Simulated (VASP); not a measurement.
# Mg16O16F (a cell with a defect) in VASP: notebook, part 2 of 2

VASP 6.6.1. The steps go on from the part before.

## Step 4: Single point, LDA

Input file INCAR:

```
SYSTEM = Mg16O16F
  PREC = Accurate
  ENCUT = 520
  EDIFF = 1E-6
  ISMEAR = -1
  SIGMA = 0.01
  LREAL = Auto
  LASPH = .True.
  NELM = 120
  ALGO = Normal
  ISIF = 2
  LWAVE = .False.
  LCHARG = .False.
  NBANDS = 90
  NELECT = 136.0
  GGA_COMPAT = .False.
```

Input file KPOINTS:

```
Automatic mesh
0
Gamma
  1 1 1
  0.25 0.25 0.25
```

Input file POSCAR:

```
Mg16O16F
1.0
   -4.2543812300      4.2543812300      4.2543812300
    4.2543812300     -4.2543812300      4.2543812300
    4.2543812300      4.2543812300     -4.2543812300
Mg O F
16 16 1
Direct
    0.0033186000      0.0034525800      0.0026579300
   -0.0061278500      0.2470620900      0.7494255500
   -0.0062129700      0.4987224900      0.4977975200
    0.0034211600      0.7519930200      0.2542779000
    0.2469339200     -0.0060083500      0.7493858700
    0.2404071100      0.2405131100      0.4910818700
    0.2469307800      0.4986875000      0.2445646200
    0.2453307100      0.7502916100      0.0009883600
    0.4985541800     -0.0061392800      0.4977805400
    0.4985220900      0.2470388900      0.2444993000
    0.4987162900      0.4988908800      0.0079129500
    0.4984925200      0.7572569700      0.7495093900
    0.7518700000      0.0036409500      0.2543697700
    0.7501683100      0.2455359600      0.0010001200
    0.7569381800      0.4984315500      0.7492888100
    0.7500866400      0.7502038300      0.4962230400
    0.0030905500      0.0032374400      0.5079566800
    0.0030186100      0.2571868300      0.2538765700
   -0.0059204500      0.4986891700      0.0033533000
   -0.0059957300      0.7526063700      0.7494112300
    0.2569805600      0.0031276900      0.2538397700
    0.2445815000      0.2447308100     -0.0090731300
    0.1994126800      0.4987228400      0.7493952300
    0.2446070600      0.7403305900      0.4954887700
    0.4985193000     -0.0057193100      0.0033474300
    0.4985870000      0.1996231100      0.7493348100
    0.4983765600      0.4984624400      0.4500424600
    0.4985291600      0.7526667700      0.2449851900
    0.7524585800     -0.0058156900      0.7494113000
    0.7401480900      0.2447072200      0.4954300200
    0.7525252800      0.4987127600      0.2449700100
    0.7978441600      0.7980895900      0.0489284800
    0.4988476400      0.4990596600      0.7495897500
```

Potentials or basis: VASP PAW LDA potentials, release 64 (Mg, O, F).

Started as:

```
> cat potpaw_LDA.64/Mg/POTCAR potpaw_LDA.64/O/POTCAR potpaw_LDA.64/F/POTCAR > POTCAR
> mpirun -np 1 vasp_std > vasp.out
```

Wall time 2 min (1 thread of Intel Xeon 8481C, shared host); peak memory 0.33 GiB.

It converged, with:

```
Free energy   : -211.3900 eV
Largest force : 0.060 eV/Å
```

Forces on the atoms (eV/Å):
```
Mg  -0.002 -0.004 -0.050
Mg  -0.002  0.000  0.051
Mg  -0.002  0.051  0.001
Mg  -0.002 -0.050 -0.005
Mg   0.002 -0.003  0.051
Mg   0.034  0.033  0.031
Mg   0.002  0.052 -0.005
Mg  -0.050  0.002  0.002
Mg   0.052 -0.003  0.002
Mg   0.051  0.002 -0.005
Mg  -0.034 -0.034  0.032
Mg  -0.035  0.034 -0.033
Mg  -0.051 -0.003 -0.005
Mg   0.002 -0.051  0.002
Mg   0.037 -0.035 -0.032
Mg   0.003  0.002 -0.050
O   -0.006 -0.005 -0.015
O   -0.003 -0.016 -0.003
O   -0.005  0.018  0.006
O   -0.006  0.007  0.018
O   -0.017 -0.002 -0.003
O    0.005  0.005 -0.015
O    0.029 -0.028 -0.029
O    0.004 -0.018  0.007
O    0.018 -0.005  0.007
O   -0.028  0.029 -0.032
O   -0.029 -0.029  0.028
O    0.017  0.005 -0.003
O    0.005 -0.003  0.017
O   -0.018  0.006  0.008
O    0.004  0.018 -0.003
O    0.027  0.027  0.027
F   -0.002  0.000 -0.005
```

Levels at points of the mesh, in eV from the Fermi level:
| k point | band 66 | band 67 | band 68 | band 69 | band 70 | band 71 |
| --- | --- | --- | --- | --- | --- | --- |
| (0.25, 0.25, 0.25) | -0.26 | -0.26 | -0.25 | 6.02 | 6.02 | 6.02 |

Caveat: the k points lie up to 1.04 Å⁻¹ apart, too coarse for converged energies, forces and pressures; the cell carries a net charge on a neutralising background, which shifts energy and pressure; the cell is charged against a uniform background, so pressure and absolute levels hang on convention.

## Step 5: Single point, LDA

Input file INCAR:

```
SYSTEM = Mg16O16F
PREC = Accurate ; ENCUT = 520
EDIFF = 1E-6 ; ISMEAR = -1
SIGMA = 0.01 ; LREAL = Auto
LASPH = .TRUE. ; NELM = 120
ALGO = Normal ; ISIF = 2
LWAVE = .FALSE. ; LCHARG = .TRUE.
LELF = .TRUE. ; LVHAR = .TRUE.
NELECT = 136.0 ; NBANDS = 90
GGA_COMPAT = .FALSE.
```

KPOINTS is that of step 4.

Input file POSCAR:

```
Mg16O16F
1.0
   -4.2543812300      4.2543812300      4.2543812300
    4.2543812300     -4.2543812300      4.2543812300
    4.2543812300      4.2543812300     -4.2543812300
Mg O F
16 16 1
Direct
    0.0083307400      0.0085464000      0.0079431000
    0.0015517000      0.2548243800      0.7494152400
    0.0031639100      0.4984795300      0.4977971400
    0.0015915500      0.7501314600      0.2542319800
    0.2547086900      0.0017375300      0.7494548700
    0.2451632900      0.2453243800      0.4962489900
    0.2451278400      0.4968868800      0.2445766800
    0.2547224400      0.7500940500      0.0010870200
    0.4983016800      0.0032398500      0.4978138600
    0.4967305300      0.2452643800      0.2445653900
    0.4983116800      0.4984860600      0.0024594300
    0.4914729100      0.7502185300      0.7494779700
    0.7499317900      0.0017512000      0.2542326300
    0.7499462100      0.2549128800      0.0010995100
    0.7500064400      0.4914732700      0.7493891400
    0.7498417600      0.7499800400      0.4906713000
    0.0039011800      0.0040275400      0.5078170100
   -0.0084927600      0.2456578300      0.2449896500
    0.0039271700      0.5084941200      0.0033795000
    0.0493446900      0.7500529700      0.7494436800
    0.2454966000     -0.0083705400      0.2449540500
    0.2454543100      0.2455969500     -0.0090718500
    0.2544675700      0.4961145600      0.7494227600
    0.2544328000      0.7500959300      0.4954257400
    0.5083985400      0.0041098200      0.0034178100
    0.4960065600      0.2545653300      0.7494161000
    0.4505413800      0.4506694500      0.4499515600
    0.4960172700      0.7501014100      0.2538436300
    0.7499301600      0.0493668100      0.7495129300
    0.7499712300      0.2545294100      0.4954689000
    0.7499630600      0.4961518400      0.2538378600
    0.7500387800      0.7502229500      0.0486682200
    0.7498961800      0.7498964500      0.7491561200
```

Started as:

```
> cat potpaw_LDA.64/Mg/POTCAR potpaw_LDA.64/O/POTCAR potpaw_LDA.64/F/POTCAR > POTCAR
> mpirun -np 1 vasp_std > vasp.out
```

It took 1.9 min on 1 thread of Intel Xeon 8481C, shared host; peak memory 0.34 GiB.

The run converged. Its results:

```
Free energy   : -211.3900 eV
Largest force : 0.076 eV/Å
```

Forces on the atoms (eV/Å):
```
Mg  -0.044 -0.042 -0.040
Mg  -0.002  0.002 -0.051
Mg   0.052 -0.001 -0.001
Mg  -0.003 -0.052  0.002
Mg  -0.001 -0.002 -0.051
Mg   0.000  0.001  0.052
Mg   0.001  0.052  0.002
Mg  -0.001 -0.051  0.001
Mg  -0.002  0.053  0.000
Mg   0.051  0.001  0.001
Mg  -0.001  0.001  0.051
Mg  -0.046  0.043  0.043
Mg  -0.053 -0.002  0.003
Mg  -0.053  0.001  0.000
Mg   0.042 -0.043  0.043
Mg   0.043  0.044 -0.042
O   -0.003 -0.003  0.017
O    0.019  0.004  0.003
O   -0.002  0.019 -0.004
O   -0.024  0.023  0.025
O    0.005  0.019  0.002
O    0.004  0.003  0.018
O    0.005 -0.005 -0.020
O    0.005 -0.018 -0.004
O    0.020 -0.004 -0.005
O   -0.002  0.003 -0.019
O   -0.024 -0.025 -0.024
O   -0.003 -0.018  0.002
O    0.024 -0.027  0.025
O   -0.018  0.002 -0.004
O   -0.018 -0.003  0.003
O    0.025  0.024 -0.026
F    0.005  0.000 -0.001
```

Levels at points of the mesh, in eV from the Fermi level:
```csv
k point,band 65,band 66,band 67,band 68,band 69,band 70,band 71,band 72
"(0.25, 0.25, 0.25)",-0.98,-0.26,-0.26,-0.26,6.02,6.02,6.02,6.30
```

Caveat: the k points lie up to 1.04 Å⁻¹ apart, too coarse for converged energies, forces and pressures; the cell carries a net charge on a neutralising background, which shifts energy and pressure; the cell is charged against a uniform background, so pressure and absolute levels hang on convention.
